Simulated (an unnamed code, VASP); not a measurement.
RbBr in VASP and in the unnamed code

```
CELL_PARAMETERS angstrom
0.00000 3.46083 3.46083
3.64875 0.00000 3.46083
3.64875 3.46083 0.00000
ATOMIC_POSITIONS crystal
Rb 0.00000 0.00000 0.00000
Br 0.50000 0.50000 0.50000
```

Change from the starting cell: uniaxial_x strain +5.4%.

Alike in both runs: task single point; functional HSE06; k mesh 4 × 4 × 4; no spin polarisation.

|  | VASP | unnamed code |
| --- | --- | --- |
| version | VASP 6.6.1 | unnamed code |
| potentials or method | VASP PAW PBE potentials, release 64 (Rb_sv, Br) | plane waves, PAW |
| plane-wave cutoff (eV) | 520 | 420 |
| occupations | gaussian, width 0.01 eV | fixed |
| valence electrons in the cell | 16 | 16 |

The unnamed code gave:

| Property | Result |
| --- | --- |
| gap on the k mesh at the Fermi level (eV) | 5.29 |
| pressure (GPa) | -0.2 |
| traceless stress, the component that is largest in VASP (GPa) | -0.65 |

Q: Which values does VASP return?

A: gap on the k mesh at the Fermi level (eV): 5.29; pressure (GPa): -0.2; traceless stress, the component that is largest in VASP (GPa): -0.66.

The unnamed code's warnings: stress exchange threshold loose, stress scf threshold loose.
